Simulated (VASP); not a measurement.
# Ta (Fm-3m) in VASP: a series of runs

Runs on Ta. Level: LDA. Tasks: single point, relaxation of cell and atoms.

All numbers are computed with VASP 6.6.1; they aren't measurements. Logs are shortened: lines on timing, memory, paths and dates and some standing lists are left out, and cuts for length are marked.

## 1. The cell of the first run

Symmetry: Fm-3m, No. 225, cubic system. Conventional cell: a = 4.140 Å, b = 4.140 Å, c = 4.140 Å, α = 90.00°, β = 90.00°, γ = 90.00°. Ta (site symmetry m-3m) has 12 Ta at 2.93 Å within 3.9 Å.

This isn't the form of Ta at room conditions, which is bcc.

## 2. Single point, LDA

File INCAR:

```
PREC = Accurate ; ENCUT = 500
EDIFF = 1E-6 ; ISMEAR = 0
SIGMA = 0.1 ; LREAL = False
LASPH = True ; NELM = 120
ALGO = Normal ; ISIF = 2
LWAVE = False ; LCHARG = False
NBANDS = 12 ; GGA_COMPAT = False
```

File KPOINTS:

```
Automatic mesh
0
Gamma
  18 18 18
```

File POSCAR:

```
Ta
1.0
    0.0000000000      2.0699024580      2.0699024580
    2.0699024580      0.0000000000      2.0699024580
    2.0699024580      2.0699024580      0.0000000000
Ta
1
Direct
    0.0000000000      0.0000000000      0.0000000000
```

Potentials or basis: VASP PAW LDA potentials, release 64 (Ta_pv).

Launch:

```bash
cat potpaw_LDA.64/Ta_pv/POTCAR > POTCAR
mpirun -np 1 vasp_std > vasp.out
```

OUTCAR:

```text
PREC = Accurate
   ENCUT = 500
   EDIFF = 1E-6
   ISMEAR = 0
   LREAL = False
   LASPH = True
   NELM = 120
   ISIF = 2

 ion  position               nearest neighbor table
   1  0.000  0.000  0.000-

  LATTYP: Found a face centered cubic cell.
 ALAT       =     4.1398049160

  Lattice vectors:

 A1 = (   0.0000000000,   2.0699024580,   2.0699024580)
 A2 = (   2.0699024580,   0.0000000000,   2.0699024580)
 A3 = (   2.0699024580,   2.0699024580,   0.0000000000)

Analysis of symmetry for initial positions (statically):
=====================================================================
 Subroutine PRICEL returns:
 Original cell was already a primitive cell.

 Routine SETGRP: Setting up the symmetry group for a
 face centered cubic supercell.

 Subroutine GETGRP returns: Found 48 space group operations
 (whereof 48 operations were pure point group operations)
 out of a pool of 48 trial point group operations.

The static configuration has the point symmetry O_h .

Analysis of symmetry for dynamics (positions and initial velocities):
=====================================================================
 Subroutine PRICEL returns:
 Original cell was already a primitive cell.

 Routine SETGRP: Setting up the symmetry group for a
 face centered cubic supercell.

 Subroutine GETGRP returns: Found 48 space group operations
 (whereof 48 operations were pure point group operations)
 out of a pool of 48 trial point group operations.

The dynamic configuration has the point symmetry O_h .

 Subroutine INISYM returns: Found 48 space group operations
 (whereof 48 operations are pure point group operations),
 and found     1 'primitive' translations

----------------------------------------------------------------------------------------

                                     Primitive cell

  volume of cell :      17.7370

  direct lattice vectors                    reciprocal lattice vectors
     0.000000000  2.069902458  2.069902458    -0.241557276  0.241557276  0.241557276
     2.069902458  0.000000000  2.069902458     0.241557276 -0.241557276  0.241557276
     2.069902458  2.069902458  0.000000000     0.241557276  0.241557276 -0.241557276

  length of vectors
     2.927284129  2.927284129  2.927284129     0.418389476  0.418389476  0.418389476

  position of ions in fractional coordinates (direct lattice)
     0.000000000  0.000000000  0.000000000

  ion indices of the primitive-cell ions
   primitive index   ion index
                 1           1

----------------------------------------------------------------------------------------

 KPOINTS: Automatic mesh

Automatic generation of k-mesh.
 Grid dimensions read from file:
 generate k-points for:   18   18   18

 Generating k-lattice:

  Cartesian coordinates                     Fractional coordinates (reciprocal lattice)
    -0.013419849  0.013419849  0.013419849     0.055555556  0.000000000  0.000000000
     0.013419849 -0.013419849  0.013419849     0.000000000  0.055555556  0.000000000
     0.013419849  0.013419849 -0.013419849     0.000000000  0.000000000  0.055555556

  Length of vectors
     0.023243860  0.023243860  0.023243860

  Shift w.r.t. Gamma in fractional coordinates (k-lattice)
     0.000000000  0.000000000  0.000000000

 Subroutine IBZKPT returns following result:
 ===========================================

 Found    195 irreducible k-points:

 Following reciprocal coordinates:
            Coordinates               Weight
  0.000000  0.000000  0.000000      1.000000
  0.055556  0.000000  0.000000      8.000000
  0.111111  0.000000  0.000000      8.000000
  0.166667  0.000000  0.000000      8.000000
  0.222222  0.000000  0.000000      8.000000
  0.277778  0.000000  0.000000      8.000000
[... 16 lines left out ...]
 -0.277778  0.055556  0.000000     24.000000
 -0.222222  0.055556  0.000000     24.000000
 [... further k-points ...]
   k-points           NKPTS =    195   k-points in BZ     NKDIM =    195   number of bands    NBANDS=     12
   number of dos      NEDOS =    301   number of ions     NIONS =      1
   total plane-waves  NPLWV =  13824
   dimension x,y,z NGX =    24 NGY =   24 NGZ =   24
   dimension x,y,z NGXF=    48 NGYF=   48 NGZF=   48
   ions per type =               1
   NGX,Y,Z   is equivalent  to a cutoff of  13.63, 13.63, 13.63 a.u.
   NGXF,Y,Z  is equivalent  to a cutoff of  27.26, 27.26, 27.26 a.u.
 SYSTEM =  unknown system
   PREC   = accura    normal or accurate (medium, high low for compatibility)
   ISTART =      0    job   : 0-new  1-cont  2-samecut
   ICHARG =      2    charge: 1-file 2-atom 10-const
   ISPIN  =      1    spin polarized calculation?
   LNONCOLLINEAR =      F non collinear calculations
   LSORBIT =      F    spin-orbit coupling
   LASPH  =      T    aspherical Exc in radial PAW
   ENCUT  =  500.0 eV  36.75 Ry    6.06 a.u.   5.34  5.34  5.34*2*pi/ulx,y,z
   NELM   =    120;   NELMIN=  2; NELMDL= -5     # of ELM steps
   EDIFF  = 0.1E-05   stopping-criterion for ELM
   LREAL  =      F    real-space projection
   EDIFFG = 0.1E-04   stopping-criterion for IOM
   NSW    =      0    number of steps for IOM
   IBRION =     -1    ionic relax: 0-MD 1-quasi-New 2-CG
   NFREE  =      0    steps in history (QN), initial steepest desc. (CG)
   ISIF   =      2    stress and relaxation
   ISYM   =      2    0-nonsym 1-usesym 2-fastsym
   POTIM  = 0.5000    time-step for ionic-motion
   TEBEG  =    0.0;   TEEND  =   0.0 temperature during run
   PSTRESS=    0.0 pullay stress
   NELECT =      11.0000    total number of electrons
   NUPDOWN=      -1.0000    fix difference up-down
   EMIN   =  10.00;   EMAX   =-10.00  energy-range for DOS
   EFERMI =   0.00;   METHOD = LEGACY
   ISMEAR =     0;   SIGMA  =   0.10  broadening in eV -4-tet -1-fermi 0-gaus
   EFERMI_NEDOS =   21; number of points for ismear=-14 and -15
   IALGO  =     38    algorithm
   IMIX   =      4    mixing-type and parameters
     AMIX     =   0.40;   BMIX     =  1.00
     AMIX_MAG =   1.60;   BMIX_MAG =  1.00
  volume/ion in A,a.u.               =      17.74       119.70
  Fermi-wavevector in a.u.,A,eV,Ry     =   1.396087  2.638222 26.518560  1.949059
  Thomas-Fermi vector in A             =   2.519476
   LORBIT       =      0    0 simple, 1 ext, 2 COOP (PROOUT), +10 PAW based schemes
   GGA     = CA    functional components
   LHFCALC =     F    Hartree Fock is set to
   AEXX    =    0.0000 exact exchange contribution
   IVDW    =     0    specifies the selected vdW correction
   LEPSILON=     F    determine dielectric tensor
   LRPA    =     F    only Hartree local field effects (RPA)
 non-spin polarized calculation
 Gauss-broadening in eV      SIGMA  =   0.10
  energy-cutoff  :      500.00
  volume of cell :       17.74
 maximum number of plane-waves:       465
 NGX is ok and might be reduce to    24

 number of electron      11.0000000 magnetization

 Free energy of the ion-electron system (eV)
  ---------------------------------------------------
  ext. energy  EPLUGINS =         0.00000000
  ---------------------------------------------------
  free energy    TOTEN  =       -12.53969312 eV

  energy without entropy =      -12.53328233  energy(sigma->0) =      -12.53648772

 E-fermi :   5.9332     XC(G=0): -12.8763

 val. band max:        5.9219382953   @ k =  -0.3889   0.2222   0.0556
 cond. band min:       5.9398291058   @ k =   0.5000   0.1667   0.0556
 fundamental gap:      0.0178908105
 Fermi energy:         5.9332174665

 k-point     1 :       0.0000    0.0000    0.0000
  band No.  band energies     occupation
      1     -27.3236      2.00000
      2     -27.3236      2.00000
      3     -27.3236      2.00000
      4      -2.3741      2.00000
      5       6.2844      0.00000
      6       6.2844      0.00000
      7       6.2844      0.00000
      8       9.4834      0.00000
      9       9.4834      0.00000
     10      18.6362      0.00000
     11      19.2323      0.00000
     12      23.7062      0.00000

 k-point     2 :       0.0556    0.0000    0.0000
  band No.  band energies     occupation
      1     -27.3647      2.00000
      2     -27.3287      2.00000
      3     -27.3287      2.00000
      4      -2.2399      2.00000
      5       6.1698      0.00082
      6       6.3487      0.00000
      7       6.3487      0.00000
      8       9.4181      0.00000
      9       9.4181      0.00000
     10      18.9172      0.00000
     11      19.2323      0.00000
     12      23.0381      0.00000

 k-point     3 :       0.1111    0.0000    0.0000
  band No.  band energies     occupation
      1     -27.4818      2.00000
      2     -27.3433      2.00000
      3     -27.3433      2.00000
      4      -1.8520      2.00000
      5       5.8740      1.59754
      6       6.5160      0.00000
      7       6.5160      0.00000
      8       9.2700      0.00000
      9       9.2700      0.00000
     10      19.2317      0.00000
     11      19.6616      0.00000
     12      21.8782      0.00000

 k-point     4 :       0.1667    0.0000    0.0000
  band No.  band energies     occupation
      1     -27.6575      2.00000
      2     -27.3655      2.00000
      3     -27.3655      2.00000
      4      -1.2573      2.00000
      5       5.5138      2.00000
      6       6.6977      0.00000
      7       6.6977      0.00000
      8       9.1793      0.00000
      9       9.1793      0.00000
     10      19.2302      0.00000
     11      20.0706      0.00000
     12      21.4449      0.00000

 k-point     5 :       0.2222    0.0000    0.0000
  band No.  band energies     occupation
      1     -27.8672      2.00000
      2     -27.3927      2.00000
      3     -27.3927      2.00000
      4      -0.5428      2.00000
      5       5.2300      2.00000
      6       6.7526      0.00000
      7       6.7526      0.00000
      8       9.3361      0.00000
      9       9.3361      0.00000
     10      19.1787      0.00000
     11      19.2837      0.00000
     12      22.4626      0.00000
[... 228 lines left out ...]
      1     -28.4699      2.00000
      2     -27.5137      2.00000
      3     -27.4716      2.00000
      4       1.1182      2.00000
      5       5.9135      1.21992
      6       6.2333      0.00002
      7       6.2652      0.00000
      8      11.1077      0.00000
      9      11.9727      0.00000
     10      17.1014      0.00000
     11      19.2229      0.00000
     12      19.5989      0.00000

 k-point    22 :      -0.3333    0.0556    0.0000
  band No.  band energies     occupation
      1     -28.3330      2.00000
      2     -27.4983      2.00000
      3     -27.4470      2.00000
      4       0.9117      2.00000
      5       5.5162      2.00000
      6       6.2322      0.00002
      7       6.4156      0.00000
      8      10.3061      0.00000
      9      11.3516      0.00000
     10      17.6575      0.00000
     11      19.2332      0.00000
     12      21.0891      0.00000

 k-point    23 :      -0.2778    0.0556    0.0000
  band No.  band energies     occupation
      1     -28.1511      2.00000
      2     -27.4744      2.00000
      3     -27.4182      2.00000
      4       0.4688      2.00000
      5       5.1293      2.00000
      6       6.4647      0.00000
      7       6.6463      0.00000
      8       9.5292      0.00000
      9      10.6353      0.00000
     10      18.3393      0.00000
     11      19.2360      0.00000
     12      22.6150      0.00000

 k-point    24 :      -0.2222    0.0556    0.0000
  band No.  band energies     occupation
      1     -27.9439      2.00000
      2     -27.4447      2.00000
      3     -27.3888      2.00000
      4      -0.1907      2.00000
      5       5.0874      2.00000
      6       6.6695      0.00000
      7       6.8348      0.00000
      8       8.9470      0.00000
      9      10.0117      0.00000
     10      19.1354      0.00000
     11      19.2661      0.00000
     12      22.8480      0.00000

 [... further k-points ...]

------------------------ aborting loop because EDIFF is reached ----------------------------------------

  FORCE on cell =-STRESS in cart. coord.  units (eV):
  Direction    XX          YY          ZZ          XY          YZ          ZX
  --------------------------------------------------------------------------------------
  -------------------------------------------------------------------------------------
  Total        0.0872735      0.0872735      0.0872735      0.0000000     -0.0000000      0.0000000
  in kB        7.8833978      7.8833978      7.8833978      0.0000000     -0.0000000      0.0000000
  external PRESSURE =       7.8833978 kB  Pullay stress =       0.0000000 kB

 VOLUME and BASIS-vectors are now :
 -----------------------------------------------------------------------------
  energy-cutoff  :      500.00
  volume of cell :       17.74
      direct lattice vectors                 reciprocal lattice vectors
     0.000000000  2.069902458  2.069902458    -0.241557276  0.241557276  0.241557276
     2.069902458  0.000000000  2.069902458     0.241557276 -0.241557276  0.241557276
     2.069902458  2.069902458  0.000000000     0.241557276  0.241557276 -0.241557276

 POSITION                                       TOTAL-FORCE (eV/Angst)
 -----------------------------------------------------------------------------------
      0.00000      0.00000      0.00000         0.000000      0.000000      0.000000
 -----------------------------------------------------------------------------------
    total drift:                                0.000000      0.000000     -0.000000

  FREE ENERGIE OF THE ION-ELECTRON SYSTEM (eV)
  ---------------------------------------------------
  free  energy   TOTEN  =       -12.5396931159 eV

  energy  without entropy=      -12.5332823255  energy(sigma->0) =      -12.53648772
```

Run time: 30 s. Hardware: 1 thread of Intel Xeon 8481C, shared host; peak memory 0.16 GiB.

What came out:

```
Free energy            : -12.5397 eV
Pressure               : 0.8 GPa
Band gap on the k mesh : zero (an odd number of electrons rules out a gap without spin polarisation)
```

Caveat: spin-orbit coupling is left out, which moves the levels of the heavy elements.

## 3. Relaxation of cell and atoms, LDA

This run uses another cell than the first one, of 18.00 Å³/atom.

File INCAR:

```
SYSTEM = Ta
ALGO = Normal
EDIFF = 1E-7
EDIFFG = -0.002
ENCUT = 500
GGA = CA
GGA_COMPAT = .False.
IBRION = 2
ISIF = 3
ISMEAR = 0
LASPH = .True.
LCHARG = .False.
LREAL = .False.
LWAVE = .False.
NELM = 120
NELMIN = 4
NSW = 100
PREC = Accurate
SIGMA = 0.1
```

File KPOINTS:

```
k-points
0
Gamma
  18 18 18
  0 0 0
```

File POSCAR:

```
Ta
1.0
    0.0000000000      2.0800838231      2.0800838231
    2.0800838231      0.0000000000      2.0800838231
    2.0800838231      2.0800838231      0.0000000000
Ta
1
Direct
    0.0000000000      0.0000000000      0.0000000000
```

Potentials or basis: VASP PAW LDA potentials, release 64 (Ta_pv).

Launch:

```bash
cat potpaw_LDA.64/Ta_pv/POTCAR > POTCAR
mpirun -np 1 vasp_std > vasp.out
```

OUTCAR:

```text
SYSTEM = Ta
   EDIFF = 1E-7
   EDIFFG = -0.002
   ENCUT = 500
   GGA = CA
   IBRION = 2
   ISIF = 3
   ISMEAR = 0
   LASPH = .True.
   LREAL = .False.
   NELM = 120
   NELMIN = 4
   NSW = 100
   PREC = Accurate

 ion  position               nearest neighbor table
   1  0.000  0.000  0.000-

  LATTYP: Found a face centered cubic cell.
 ALAT       =     4.1601676462

  Lattice vectors:

 A1 = (   0.0000000000,   2.0800838231,   2.0800838231)
 A2 = (   2.0800838231,   0.0000000000,   2.0800838231)
 A3 = (   2.0800838231,   2.0800838231,   0.0000000000)

Analysis of symmetry for initial positions (statically):
=====================================================================
 Subroutine PRICEL returns:
 Original cell was already a primitive cell.

[... 359 lines left out ...]
 Fermi energy:         5.9003064431

 k-point     1 :       0.0000    0.0000    0.0000
  band No.  band energies     occupation
      1     -27.3685      2.00000
      2     -27.3685      2.00000
      3     -27.3685      2.00000
      4      -2.3911      2.00000
      5       6.2545      0.00000
      6       6.2545      0.00000
      7       6.2545      0.00000
      8       9.4375      0.00000
      9       9.4375      0.00000
[... 265 lines left out ...]
 k-point    24 :      -0.2222    0.0556    0.0000
  band No.  band energies     occupation
      1     -27.9813      2.00000
      2     -27.4883      2.00000
      3     -27.4331      2.00000
      4      -0.2149      2.00000
      5       5.0605      2.00000
      6       6.6379      0.00000
      7       6.8027      0.00000
      8       8.9050      0.00000
      9       9.9638      0.00000

 [... further k-points ...]

------------------------ aborting loop because EDIFF is reached ----------------------------------------

  FORCE on cell =-STRESS in cart. coord.  units (eV):
  Direction    XX          YY          ZZ          XY          YZ          ZX
  --------------------------------------------------------------------------------------
  -------------------------------------------------------------------------------------
  Total       -0.0002496     -0.0002496     -0.0002496     -0.0000000     -0.0000000      0.0000000
  in kB       -0.0224686     -0.0224686     -0.0224686     -0.0000000     -0.0000000      0.0000000
  external PRESSURE =      -0.0224686 kB  Pullay stress =       0.0000000 kB
[... 16 lines left out ...]
  FREE ENERGIE OF THE ION-ELECTRON SYSTEM (eV)
  ---------------------------------------------------
  free  energy   TOTEN  =       -12.5399331653 eV

  energy  without entropy=      -12.5334429868  energy(sigma->0) =      -12.53668808

 reached required accuracy - stopping structural energy minimisation
```

OSZICAR:

```text
N       E                     dE             d eps       ncg     rms          rms(c)
DAV:   1     0.448207343738E+02    0.44821E+02   -0.64824E+03  3510   0.113E+03
DAV:   2    -0.123627686172E+02   -0.57184E+02   -0.56266E+02  4520   0.240E+02
[... 38 lines left out ...]
   5 F= -.12539933E+02 E0= -.12536686E+02  d E =0.189343E-06
       N       E                     dE             d eps       ncg     rms          rms(c)
DAV:   1    -0.125399350495E+02   -0.22337E-05   -0.63402E-05  3563   0.117E-01    0.120E-02
DAV:   2    -0.125399335076E+02    0.15419E-05   -0.21725E-06  3575   0.187E-02    0.405E-03
DAV:   3    -0.125399331608E+02    0.34677E-06   -0.11434E-06  3667   0.131E-02    0.159E-03
DAV:   4    -0.125399331653E+02   -0.45145E-08   -0.11172E-08  1765   0.122E-03
   6 F= -.12539933E+02 E0= -.12536688E+02  d E =-.148252E-06
```

CONTCAR:

```text
Ta
   1.00000000000000
     0.0000000000000000    2.0724159946424883    2.0724159946424883
     2.0724159946424883    0.0000000000000000    2.0724159946424883
     2.0724159946424883    2.0724159946424883    0.0000000000000000
  Ta
     1
Direct
     0.0000000000000000    0.0000000000000000    0.0000000000000000

  0.00000000E+00  0.00000000E+00  0.00000000E+00
```

It took 62 s on 1 thread of Intel Xeon 8481C, shared host; peak memory 0.16 GiB.

What came out:

| Quantity | Value |
| --- | --- |
| Free energy | -12.5399 eV |
| Relaxed volume | 17.80 Å³/atom |
| Relaxed cell | a = 2.931 Å, b = 2.931 Å, c = 2.931 Å, α = 60.00°, β = 60.00°, γ = 60.00° |
| Space group after relaxing (to 0.1 Å) | Fm-3m (No. 225) |
| Energy gained by relaxing | 1.4 meV/atom |
| Ionic steps | 6 |
| Pressure after relaxing | 0.0 GPa |
| Band gap on the k mesh | zero (an odd number of electrons rules out a gap without spin polarisation) |

The path:
```
step  energy change (eV)  largest force (eV/Å)  pressure (GPa)  volume (Å³)
   1              0.0000                0.0000           -2.29        18.00
   2              0.0069                0.0000            5.88        17.34
   3             -0.0014                0.0000           -0.03        17.80
   4             -0.0014                0.0000            0.02        17.80
   5             -0.0014                0.0000           -0.03        17.80
   6             -0.0014                0.0000            0.00        17.80
```

Final structure:
```cif
data_structure
_symmetry_space_group_name_H-M 'P 1'
_symmetry_Int_Tables_number 1
_cell_length_a 2.9308
_cell_length_b 2.9308
_cell_length_c 2.9308
_cell_angle_alpha 60.000
_cell_angle_beta 60.000
_cell_angle_gamma 60.000
_cell_volume 17.80
loop_
_atom_site_label
_atom_site_type_symbol
_atom_site_fract_x
_atom_site_fract_y
_atom_site_fract_z
_atom_site_occupancy
Ta1 Ta 0.00000 0.00000 0.00000 1
```

Caveat: spin-orbit coupling is left out, which moves the levels of the heavy elements.
